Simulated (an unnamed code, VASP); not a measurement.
## NbSb: VASP beside the unnamed code

```
Nb Sb
1.0
     3.73483    0.00000    0.00000
    -1.86742    3.23446    0.00000
     0.00000    0.00000    3.66013
Nb Sb
1 1
Direct
  0.00000 0.00000 0.00000
  0.33333 0.66667 0.50000
```

Alike in both runs: task relaxation of cell and atoms; functional PBE; k mesh 11 × 11 × 10; occupations fermi-dirac, width 0.05 eV; no spin polarisation.

```csv
,VASP,unnamed code
version,VASP 6.6.1,unnamed code
potentials or method,"VASP PAW PBE potentials, release 64 (Nb_sv, Sb)","PAW with the unnamed code's default frozen-core files, scalar-relativistic"
plane-wave cutoff (eV),600,420
valence electrons in the cell,18,28
```

|  | VASP | unnamed code | unnamed code less VASP |
| --- | --- | --- | --- |
| relaxed volume (Å³/atom) | 21.29 | 21.35 | +0.052 |
| relaxed length of the cell vector where the two differ most in proportion (Å) | 3.591 | 3.596 | +0.0043 |

VASP's potentials hold 18 valence electrons a cell and the unnamed code's 28, so a difference there can come from the potentials and not from the codes.

Neither program's run includes spin-orbit coupling.

Cost of the runs:

- unnamed code: 22 s of wall time on 1 thread of an Intel Xeon Platinum 8488C (Sapphire Rapids), started by `dft run input.yaml --threads 1 --pin off --max-ram 2048MiB --backend cpu --events-out ev --progress --plain --runs-dir out`.

Each run was timed once on a shared host, so it is rough. The unnamed code's time covers its whole relaxation, of 5 steps. The unnamed code was a development build. These times show the scale of the cost.
